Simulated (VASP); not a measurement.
Te2Mo, a slab with vacuum:

```
Mo Te
1.0
     3.56136    0.00000    0.00000
    -1.78068    3.08423    0.00000
     0.00000    0.00000   31.53418
Mo Te
1 2
Direct
  0.33333 0.66667 0.28540
  0.66667 0.33333 0.34214
  0.66667 0.33333 0.22867
```

Base run:

```yaml
Program: VASP 6.6.1
Functional: r2SCAN
Potentials_or_basis: VASP PAW PBE potentials, release 64 (Mo_sv, Te)
Cutoff: 520 eV
k_mesh: 12 × 12 × 1
Occupations: gaussian, width 0.01 eV
Spin: no spin polarisation
```

Its results: band gap on the k mesh 1.12 eV, direct; largest force 0.026 eV/Å.

Q: The run is repeated on the same cell with these changes: functional from r2SCAN to PBE. What comes out?

A: Band gap on the k mesh 1.05 eV, direct; largest force 0.239 eV/Å.

Caveats: spin-orbit coupling is left out, which moves the levels of the heavy elements; the PAW data sets were made with another functional, which shifts forces and pressure a little (some runs).

A k mesh can miss the band edges.

Wall time of the runs with 3 atoms in the input: PBE single point, 4.5 min; r2SCAN single point, 21 min. They ran on one MPI rank of Intel Xeon Platinum 8259CL (Skylake/Cascade Lake). This isn't a like-for-like benchmark. The hosts were shared with other jobs, which can slow a run.
